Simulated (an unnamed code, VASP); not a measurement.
# Hf2HC: VASP beside the unnamed code

The input INCAR:

```
SYSTEM = Hf2HC
  PREC = Accurate
  ENCUT = 600
  EDIFF = 1E-6
  ISMEAR = 1
  SIGMA = 0.1
  LREAL = .FALSE.
  LASPH = .TRUE.
  NELM = 120
  ALGO = Normal
  ISIF = 2
  LWAVE = .FALSE.
  LCHARG = .FALSE.
  GGA = PS
  NBANDS = 20
  GGA_COMPAT = .FALSE.
```

Contents of KPOINTS:

```
regular mesh
0
G
  10 10 10
  0 0 0
```

File POSCAR:

```
Hf2HC
1.0
    1.6456450000      0.9501135837      5.1784140000
   -1.6456450000      0.9501135837      5.1784140000
    0.0000000000     -1.9002271675      5.1784140000
Hf H C
2 1 1
Direct
    0.7554426667      0.7554426667      0.7554426667
    0.2445573333      0.2445573333      0.2445573333
    0.0000000000      0.0000000000      0.0000000000
    0.5000000000      0.5000000000      0.5000000000
```

Input for the unnamed code:

```yaml
crystal:
  lattice:
    a: 3.29129
    b: 3.29129
    c: 15.535242
    alpha: 90.0
    beta: 90.0
    gamma: 120.0
  space_group: 166
  atoms:
    - { symbol: Hf, position: [0.6666666666666666, 0.3333333333333333, 0.088776] }
    - { symbol: H, position: [0.0, 0.0, 0.0] }
    - { symbol: C, position: [0.3333333333333333, 0.6666666666666666, 0.16666666666666666] }
  reduce_to_primitive: true
kpoints:
  mp_grid:
    grid: [10, 10, 10]
    shift: [0.0, 0.0, 0.0]
hamiltonian:
  xc: pbesol
scf:
  mixing:
    algorithm: msr1
    preconditioner: resta
  occupations:
    method: cold
output:
  forces: true
  stress: true
```

Alike in both runs: task single point; functional PBEsol; k mesh 10 × 10 × 10; no spin polarisation.

|  | VASP | unnamed code |
| --- | --- | --- |
| version | VASP 6.6.1 | unnamed code |
| potentials or method | VASP PAW PBE potentials, release 64 (Hf_pv, H, C), cutoff 600 eV | plane waves, PAW |
| occupations | methfessel-paxton of order 1, width 0.1 eV | cold |
| valence electrons in the cell | 25 | 57 |

The unnamed code gave:

| Property | Result |
| --- | --- |
| pressure (GPa) | -2.8 |
| traceless stress, the component that is largest in VASP (GPa) | 0.25 |
| rms of the force components (eV/Å) | 0.017 |

Problem. What did VASP give for the same quantities?

Solution. Pressure (GPa): -3.4; traceless stress, the component that is largest in VASP (GPa): 0.18; rms of the force components (eV/Å): 0.044.

VASP's potentials were made for PBE, not for PBEsol. Atom by atom the forces differ by 0.026 eV/Å (rms over components). VASP's potentials hold 25 valence electrons a cell and the unnamed code's 57, so a difference there can come from the potentials and not from the codes.

Neither program's run includes spin-orbit coupling.
